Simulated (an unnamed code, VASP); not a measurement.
One calculation of BN, two programs

```
B N
1.0
     0.00000    1.81235    1.75798
     1.81235    0.00000    1.75798
     1.81235    1.81235    0.00000
B N
1 1
Direct
  0.00000 0.00000 0.00000
  0.75000 0.75000 0.75000
```

Alike in both runs: task single point; functional PBE; k mesh 12 × 12 × 12; occupations gaussian, width 0.05 eV; no spin polarisation.

```csv
,VASP,unnamed code
version,VASP 6.6.1,unnamed code
potentials or method,"VASP PAW PBE potentials, release 64 (B, N)","scalar-relativistic, plane waves, PAW"
plane-wave cutoff (eV),600,420
valence electrons in the cell,8,8
```

```tsv
	VASP	unnamed code	unnamed code less VASP
gap on the k mesh at the Fermi level (eV)	3.94	3.95	+0.012
pressure (GPa)	12.0	11.9	-0.05
traceless stress, the component that is largest in VASP (GPa)	12.20	12.20	-0.007
```

How long it took:

|  | VASP | unnamed code |
| --- | --- | --- |
| wall time | not given | 1.7 s |
| run on | 1 core | 1 thread |
| processor | Intel Xeon 8259CL | Arm Neoverse V2 |
| launch command | `mpirun -np 1 vasp_std > vasp.out` | `dft run input.yaml --threads 1 --pin off --max-ram 2560MiB --backend cpu --events-out ev --progress --plain --runs-dir out` |

Each run was timed once on a shared host, so it is rough. A time includes anything else that the run computed. The unnamed code was a development build. These times show the scale of the cost.
